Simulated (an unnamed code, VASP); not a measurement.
## One calculation of MoSe, two programs

INCAR

```
ALGO = Normal
EDIFF = 1E-7
ENCUT = 520
GGA = PE
ISIF = 2
ISMEAR = 0
ISPIN = 2
LASPH = True
LCHARG = True
LELF = True
LMAXMIX = 4
LORBIT = 11
LREAL = False
LVHAR = True
LWAVE = False
MAGMOM = 0.81 0
NBANDS = 21
NELM = 150
PREC = Accurate
SIGMA = 0.05
```

The input KPOINTS:

```
k-points
0
Gamma
  6 6 6
```

File POSCAR:

```
MoSe
1.0
    0.0000000000      2.8326040558      2.8326040558
    2.8326040558      0.0000000000      2.8326040558
    2.8326040558      2.8326040558      0.0000000000
Mo Se
1 1
Direct
    0.0000000000      0.0000000000      0.0000000000
    0.2500000000      0.2500000000      0.2500000000
```

Input for the unnamed code:

```yaml
crystal:
  lattice:
    - [0.0, 2.8326040558, 2.8326040558]
    - [2.8326040558, 0.0, 2.8326040558]
    - [2.8326040558, 2.8326040558, 0.0]
  atoms:
    - { symbol: Mo, position: [0.0, 0.0, 0.0], spin: 0.81 }
    - { symbol: Se, position: [0.25, 0.25, 0.25] }
basis:
  ecutwfc: 420
  ecutrho_ratio: 4
kpoints:
  mp_grid: { grid: [6, 6, 6] }
hamiltonian:
  xc: pbe
scf:
  occupations: { method: gaussian, width: 0.05 }
output:
  forces: true
  stress: true
  eigenvalues: true
  populations: true
magnetization:
  spin_polarized: true
```

Alike in both runs: task single point; functional PBE; k mesh 6 × 6 × 6; occupations gaussian, width 0.05 eV; collinear spin.

|  | VASP | unnamed code |
| --- | --- | --- |
| version | VASP 6.6.1 | unnamed code |
| potentials or method | VASP PAW PBE potentials, release 64 (Mo_sv, Se) | scalar-relativistic, plane waves, PAW |
| plane-wave cutoff (eV) | 520 | 420 |
| valence electrons in the cell | 20 | 30 |

VASP gave:

| Property | Result |
| --- | --- |
| gap on the k mesh at the Fermi level (eV) | none |
| pressure (GPa) | 0.5 |
| net moment per atom (μB) | 0.49 |
| size of the moment on the site where the two differ most (μB) | 0.88 |

Question: Estimate the unnamed code's values.

Answer: gap on the k mesh at the Fermi level (eV): none; pressure (GPa): 0.3; net moment per atom (μB): 0.49; size of the moment on the site where the two differ most (μB): 0.70.

Site moments also hang on the region over which each program counts them. A gap of «none» marks a metal or a gap that the smearing closes. VASP's potentials hold 20 valence electrons a cell and the unnamed code's 30, so a difference there can come from the potentials and not from the codes.

Time and hardware:

|  | unnamed code | VASP |
| --- | --- | --- |
| wall time | 2 s | not given |
| run on | 2 threads | 1 core |
| processor | Arm Neoverse V2 | AMD EPYC 7R13 (Zen 3) |
| launch command | `dft run input.yaml --threads 2 --pin off --max-ram 2662MiB --backend cpu --events-out ev --progress --plain --runs-dir out` | `mpirun -np 1 vasp_std > vasp.out` |

Each time is that of a single run on a host shared with other jobs, which can slow it. A run may also have computed things that aren't shown. The unnamed code was a development build. These times show the scale of the cost.
